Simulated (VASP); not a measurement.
# InSb (F-43m) in VASP: notebook

InSb is run at these levels: PBEsol; tasks: single point.

Everything below comes from runs of VASP 6.6.1. Logs are shortened: lines on timing, memory, paths and dates and some standing lists are left out, and cuts for length are marked.

## 1. The cell of the first run

The structure is cubic, space group F-43m (No. 216). The conventional cell has a = 6.519 Å, b = 6.519 Å, c = 6.519 Å, α = 90.00°, β = 90.00°, γ = 90.00°. Within 3.7 Å of In (site symmetry -43m) lie 4 Sb at 2.82 Å. Sb (site symmetry -43m) has 4 In at 2.82 Å within 3.7 Å.

## 2. Single point, PBEsol

The input, INCAR:

```
PREC     = Accurate       # precision mode
ENCUT    = 500            # plane-wave cutoff, eV
EDIFF    = 1E-6           # SCF threshold, eV
ISMEAR   = 0              # smearing method
SIGMA    = 0.1            # smearing width, eV
LREAL    = False          # projectors in reciprocal space
LASPH    = True           # aspherical terms in the spheres
NELM     = 120            # most SCF steps
ALGO     = Normal         # electronic algorithm
ISIF     = 2              # what is computed and relaxed
LWAVE    = False          # write WAVECAR
LCHARG   = True           # write CHGCAR
GGA      = PS             # functional
LELF     = True           # ELF
LVHAR    = True         
NBANDS   = 16             # bands
GGA_COMPAT= False
```

The input, KPOINTS:

```
regular mesh
0
Gamma
  12 12 12
```

The input, POSCAR:

```
InSb
1.0
    0.0000000000      3.2597209989      3.2597209989
    3.2597209989      0.0000000000      3.2597209989
    3.2597209989      3.2597209989      0.0000000000
In Sb
1 1
Direct
    0.0000000000      0.0000000000      0.0000000000
    0.2500000000      0.2500000000      0.2500000000
```

Potentials or basis: VASP PAW PBE potentials, release 64 (In_d, Sb).

On the command line:

```
$ cat potpaw_PBE.64/In_d/POTCAR potpaw_PBE.64/Sb/POTCAR > POTCAR
$ mpirun -np 1 vasp_std > vasp.out
```

OUTCAR:

```text
PREC = Accurate
   ENCUT = 500
   EDIFF = 1E-6
   ISMEAR = 0
   LREAL = False
   LASPH = True
   NELM = 120
   ISIF = 2
   GGA = PS

 ion  position               nearest neighbor table
   1  0.000  0.000  0.000-   2 2.82   2 2.82   2 2.82   2 2.82
   2  0.250  0.250  0.250-   1 2.82   1 2.82   1 2.82   1 2.82

  LATTYP: Found a face centered cubic cell.
 ALAT       =     6.5194419978

  Lattice vectors:

 A1 = (   0.0000000000,   3.2597209989,   3.2597209989)
 A2 = (   3.2597209989,   0.0000000000,   3.2597209989)
 A3 = (   3.2597209989,   3.2597209989,   0.0000000000)

Analysis of symmetry for initial positions (statically):
=====================================================================
 Subroutine PRICEL returns:
 Original cell was already a primitive cell.

 Routine SETGRP: Setting up the symmetry group for a
 face centered cubic supercell.

 Subroutine GETGRP returns: Found 24 space group operations
 (whereof 24 operations were pure point group operations)
 out of a pool of 48 trial point group operations.

The static configuration has the point symmetry T_d .

Analysis of symmetry for dynamics (positions and initial velocities):
=====================================================================
 Subroutine PRICEL returns:
 Original cell was already a primitive cell.

 Routine SETGRP: Setting up the symmetry group for a
 face centered cubic supercell.

 Subroutine GETGRP returns: Found 24 space group operations
 (whereof 24 operations were pure point group operations)
 out of a pool of 48 trial point group operations.

The dynamic configuration has the point symmetry T_d .

 Subroutine INISYM returns: Found 24 space group operations
 (whereof 24 operations are pure point group operations),
 and found     1 'primitive' translations

----------------------------------------------------------------------------------------

                                     Primitive cell

  volume of cell :      69.2742

  direct lattice vectors                    reciprocal lattice vectors
     0.000000000  3.259720999  3.259720999    -0.153387361  0.153387361  0.153387361
     3.259720999  0.000000000  3.259720999     0.153387361 -0.153387361  0.153387361
     3.259720999  3.259720999  0.000000000     0.153387361  0.153387361 -0.153387361

  length of vectors
     4.609941646  4.609941646  4.609941646     0.265674702  0.265674702  0.265674702

[... 78 lines left out ...]
   ENCUT  =  500.0 eV  36.75 Ry    6.06 a.u.   8.40  8.40  8.40*2*pi/ulx,y,z
   NELM   =    120;   NELMIN=  2; NELMDL= -5     # of ELM steps
   EDIFF  = 0.1E-05   stopping-criterion for ELM
   LREAL  =      F    real-space projection
   EDIFFG = 0.1E-04   stopping-criterion for IOM
   NSW    =      0    number of steps for IOM
   IBRION =     -1    ionic relax: 0-MD 1-quasi-New 2-CG
   NFREE  =      0    steps in history (QN), initial steepest desc. (CG)
   ISIF   =      2    stress and relaxation
   ISYM   =      2    0-nonsym 1-usesym 2-fastsym
   POTIM  = 0.5000    time-step for ionic-motion
   TEBEG  =    0.0;   TEEND  =   0.0 temperature during run
   PSTRESS=    0.0 pullay stress
   NELECT =      18.0000    total number of electrons
   NUPDOWN=      -1.0000    fix difference up-down
   EMIN   =  10.00;   EMAX   =-10.00  energy-range for DOS
   EFERMI =   0.00;   METHOD = LEGACY
   ISMEAR =     0;   SIGMA  =   0.10  broadening in eV -4-tet -1-fermi 0-gaus
   EFERMI_NEDOS =   21; number of points for ismear=-14 and -15
   IALGO  =     38    algorithm
   IMIX   =      4    mixing-type and parameters
     AMIX     =   0.40;   BMIX     =  1.00
     AMIX_MAG =   1.60;   BMIX_MAG =  1.00
  volume/ion in A,a.u.               =      34.64       233.74
  Fermi-wavevector in a.u.,A,eV,Ry     =   1.044661  1.974122 14.848254  1.091316
  Thomas-Fermi vector in A             =   2.179423
   LORBIT       =      0    0 simple, 1 ext, 2 COOP (PROOUT), +10 PAW based schemes
   GGA     = PS    functional components
   LHFCALC =     F    Hartree Fock is set to
   AEXX    =    0.0000 exact exchange contribution
   IVDW    =     0    specifies the selected vdW correction
   LEPSILON=     F    determine dielectric tensor
   LRPA    =     F    only Hartree local field effects (RPA)
 non-spin polarized calculation
 Gauss-broadening in eV      SIGMA  =   0.10
  energy-cutoff  :      500.00
  volume of cell :       69.27
 maximum number of plane-waves:      1807
 NGX is ok and might be reduce to    36

 number of electron      17.9999994 magnetization

 Free energy of the ion-electron system (eV)
  ---------------------------------------------------
  ext. energy  EPLUGINS =         0.00000000
  ---------------------------------------------------
  free energy    TOTEN  =        -7.70073927 eV

  energy without entropy =       -7.70059202  energy(sigma->0) =       -7.70066565

 E-fermi :   4.8226     XC(G=0):  -8.7900

 val. band max:        4.7664146818   @ k =   0.0000   0.0000   0.0000
 cond. band min:       5.2062515068   @ k =   0.5000   0.0000   0.0000
 fundamental gap:      0.4398368249
 Fermi energy:         4.8226270032

 k-point     1 :       0.0000    0.0000    0.0000
  band No.  band energies     occupation
      1      -9.7345      2.00000
      2      -9.7345      2.00000
      3      -9.7345      2.00000
      4      -9.6530      2.00000
      5      -9.6530      2.00000
      6      -5.8652      2.00000
[... 433 lines left out ...]
      3      -9.7109      2.00000
      4      -9.6544      2.00000
      5      -9.6519      2.00000
      6      -4.3876      2.00000
[... 8 lines left out ...]
     15      12.9415      0.00000
     16      13.2007      0.00000

 [... further k-points ...]

------------------------ aborting loop because EDIFF is reached ----------------------------------------

  FORCE on cell =-STRESS in cart. coord.  units (eV):
  Direction    XX          YY          ZZ          XY          YZ          ZX
  --------------------------------------------------------------------------------------
  -------------------------------------------------------------------------------------
  Total        0.0042837      0.0042837      0.0042837      0.0000000      0.0000000     -0.0000000
  in kB        0.0990728      0.0990728      0.0990728      0.0000000      0.0000000     -0.0000000
  external PRESSURE =       0.0990728 kB  Pullay stress =       0.0000000 kB

 VOLUME and BASIS-vectors are now :
 -----------------------------------------------------------------------------
  energy-cutoff  :      500.00
  volume of cell :       69.27
      direct lattice vectors                 reciprocal lattice vectors
     0.000000000  3.259720999  3.259720999    -0.153387361  0.153387361  0.153387361
     3.259720999  0.000000000  3.259720999     0.153387361 -0.153387361  0.153387361
     3.259720999  3.259720999  0.000000000     0.153387361  0.153387361 -0.153387361

 POSITION                                       TOTAL-FORCE (eV/Angst)
 -----------------------------------------------------------------------------------
      0.00000      0.00000      0.00000        -0.000000     -0.000000     -0.000000
      1.62986      1.62986      1.62986         0.000000      0.000000      0.000000
 -----------------------------------------------------------------------------------
    total drift:                                0.000000      0.000000      0.000000

  FREE ENERGIE OF THE ION-ELECTRON SYSTEM (eV)
  ---------------------------------------------------
  free  energy   TOTEN  =        -7.7007392749 eV

  energy  without entropy=       -7.7005920227  energy(sigma->0) =       -7.70066565
```

It took 42 s on 1 thread of Intel Xeon 8481C, shared host; peak memory 0.25 GiB.

Results:

```yaml
Free_energy: -7.7007 eV
Pressure: 0.0 GPa
Band_gap_on_the_k_mesh: zero (filled and empty bands touch)
```

Caveat: semilocal functionals underestimate gaps, and a narrow one can read as zero; the PAW data sets were made with another functional, which shifts forces and pressure a little; spin-orbit coupling is left out, which moves the levels of the heavy elements.

## 3. Single point, PBEsol

The input, INCAR:

```
SYSTEM = InSb
PREC     = Accurate       ! precision mode
ENCUT    = 500            ! plane-wave cutoff, eV
EDIFF    = 1E-6           ! SCF threshold, eV
ISMEAR   = 0              ! smearing method
SIGMA    = 0.1            ! smearing width, eV
LREAL    = .False.        ! projectors in reciprocal space
LASPH    = .True.         ! aspherical terms in the spheres
NELM     = 120            ! most SCF steps
ALGO     = Normal         ! electronic algorithm
ISIF     = 2              ! what is computed and relaxed
LWAVE    = .False.        ! write WAVECAR
LCHARG   = .True.         ! write CHGCAR
GGA      = PS             ! functional
LELF     = .True.         ! ELF
LVHAR    = .True.       
NBANDS   = 16             ! bands
GGA_COMPAT= .False.
```

The input, KPOINTS:

```
regular mesh
0
Gamma
  12 12 12
  0 0 0
```

POSCAR is that of step 2.

Potentials or basis: VASP PAW PBE potentials, release 64 (In_d, Sb).

On the command line:

```
$ cat potpaw_PBE.64/In_d/POTCAR potpaw_PBE.64/Sb/POTCAR > POTCAR
$ mpirun -np 1 vasp_std > vasp.out
```

OUTCAR:

```text
SYSTEM = InSb
   PREC = Accurate
   ENCUT = 500
   EDIFF = 1E-6
   ISMEAR = 0
   LREAL = .False.
   LASPH = .True.
   NELM = 120
   ISIF = 2
   GGA = PS

 ion  position               nearest neighbor table
   1  0.000  0.000  0.000-   2 2.82   2 2.82   2 2.82   2 2.82
   2  0.250  0.250  0.250-   1 2.82   1 2.82   1 2.82   1 2.82

  LATTYP: Found a face centered cubic cell.
 ALAT       =     6.5194419978

  Lattice vectors:

 A1 = (   0.0000000000,   3.2597209989,   3.2597209989)
[... 642 lines left out ...]

------------------------ aborting loop because EDIFF is reached ----------------------------------------

  FORCE on cell =-STRESS in cart. coord.  units (eV):
  Direction    XX          YY          ZZ          XY          YZ          ZX
  --------------------------------------------------------------------------------------
  -------------------------------------------------------------------------------------
  Total        0.0042837      0.0042837      0.0042837      0.0000000      0.0000000     -0.0000000
  in kB        0.0990728      0.0990728      0.0990728      0.0000000      0.0000000     -0.0000000
  external PRESSURE =       0.0990728 kB  Pullay stress =       0.0000000 kB

 VOLUME and BASIS-vectors are now :
 -----------------------------------------------------------------------------
  energy-cutoff  :      500.00
  volume of cell :       69.27
      direct lattice vectors                 reciprocal lattice vectors
     0.000000000  3.259720999  3.259720999    -0.153387361  0.153387361  0.153387361
     3.259720999  0.000000000  3.259720999     0.153387361 -0.153387361  0.153387361
     3.259720999  3.259720999  0.000000000     0.153387361  0.153387361 -0.153387361

 POSITION                                       TOTAL-FORCE (eV/Angst)
 -----------------------------------------------------------------------------------
      0.00000      0.00000      0.00000        -0.000000     -0.000000     -0.000000
      1.62986      1.62986      1.62986         0.000000      0.000000      0.000000
 -----------------------------------------------------------------------------------
    total drift:                                0.000000      0.000000      0.000000

  FREE ENERGIE OF THE ION-ELECTRON SYSTEM (eV)
  ---------------------------------------------------
  free  energy   TOTEN  =        -7.7007392749 eV

  energy  without entropy=       -7.7005920227  energy(sigma->0) =       -7.70066565
```

stdout:

```text
POSCAR found type information on POSCAR InSb
 POSCAR found :  2 types and       2 ions
 scaLAPACK will be used
 -----------------------------------------------------------------------------
|                                                                             |
|                                                                             |
|     You enforced a specific xc type in the INCAR file but a different       |
|     I HOPE YOU KNOW WHAT YOU ARE DOING!                                     |
|                                                                             |
 -----------------------------------------------------------------------------

 LDA part: xc-table for (Slater+PW92), standard interpolation
 POSCAR, INCAR and KPOINTS ok, starting setup
 FFT: planning ... GRIDC
 FFT: planning ... GRID_SOFT
 FFT: planning ... GRID
 WAVECAR not read
 entering main loop
```

Wall time 76 s (1 thread of Intel Xeon 8481C, shared host); peak memory 0.25 GiB.

What came out:

```yaml
Free_energy: -7.7007 eV
Pressure: 0.0 GPa
Band_gap_on_the_k_mesh: zero (filled and empty bands touch)
```

Caveat: semilocal functionals underestimate gaps, and a narrow one can read as zero; the PAW data sets were made with another functional, which shifts forces and pressure a little; spin-orbit coupling is left out, which moves the levels of the heavy elements.

The gap in the log of VASP goes by the Fermi energy; the results here count the filled bands.